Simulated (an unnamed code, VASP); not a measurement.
One calculation of AlH, two programs

The input INCAR:

```
ALGO = Normal
EDIFF = 1E-6
EDIFFG = -0.0325
ENCUT = 600
GGA = PE
IBRION = 2
ISIF = 3
ISMEAR = 0
LASPH = T
LCHARG = F
LREAL = F
LWAVE = F
NELM = 80
NSW = 90
PREC = Accurate
SIGMA = 0.1
```

File KPOINTS:

```
k-points
0
Gamma
  6 6 4
```

Contents of POSCAR:

```
AlH
1.0
    2.8401536752      0.0000000000      0.0000000000
   -1.4200768376      2.4596452334      0.0000000000
    0.0000000000      0.0000000000      4.7543579465
Al H
2 2
Direct
    0.6666666667      0.3333333333      0.7500000000
    0.3333333333      0.6666666667      0.2500000000
    0.0000000000      0.0000000000      0.0000000000
    0.0000000000      0.0000000000      0.5000000000
```

Input for the unnamed code:

```yaml
crystal:
  lattice:
    - [2.8401536752, 0.0, 0.0]
    - [-1.4200768376, 2.4596452334, 0.0]
    - [0.0, 0.0, 4.7543579465]
  atoms:
    - { symbol: Al, position: [0.6666666667, 0.3333333333, 0.75] }
    - { symbol: Al, position: [0.3333333333, 0.6666666667, 0.25] }
    - { symbol: H, position: [0.0, 0.0, 0.0] }
    - { symbol: H, position: [0.0, 0.0, 0.5] }
basis:
  ecutwfc: 420
kpoints:
  mp_grid: { grid: [6, 6, 4] }
hamiltonian:
  xc: pbe
scf:
  occupations: { method: gaussian, width: 0.1 }
output:
  forces: true
  stress: true
  eigenvalues: true
relax:
  adjacent_minimum: "off"
  f_tol: 0.0325
  max_steps: 70
  cell: { stress_tol: 0.24 }
```

Alike in both runs: task relaxation of cell and atoms; functional PBE; k mesh 6 × 6 × 4; occupations gaussian, width 0.1 eV; no spin polarisation.

|  | VASP | unnamed code |
| --- | --- | --- |
| version | VASP 6.6.1 | unnamed code |
| potentials or method | VASP PAW PBE potentials, release 64 (Al, H), cutoff 600 eV | scalar-relativistic, plane waves, PAW |
| valence electrons in the cell | 8 | 8 |

```csv
,VASP,unnamed code,unnamed code less VASP
"gap on the k mesh at the Fermi level, each at its own relaxed structure (eV)",none,none,-
relaxed volume (Å³/atom),9.60,9.60,-0.001
relaxed cell length with the largest relative difference (Å),4.828,4.820,-0.0077
```

A gap of «none» marks a metal or a gap that the smearing closes.

The k mesh is coarse, so the values compare programs but aren't converged. Noted on VASP's run: the volume moved by over 15 %.

Run times:

- unnamed code: 2.2 s of wall time on 2 threads of an Intel Xeon Platinum 8375C (Ice Lake), started by `dft run input.yaml --threads 2 --pin off --max-ram 5120MiB --backend cpu --events-out ev --progress --plain --runs-dir out`.

Each time is that of a single run on a host shared with other jobs, which can slow it. The unnamed code's time covers its whole relaxation, of 5 steps. The unnamed code was a development build. These times show the scale of the cost.
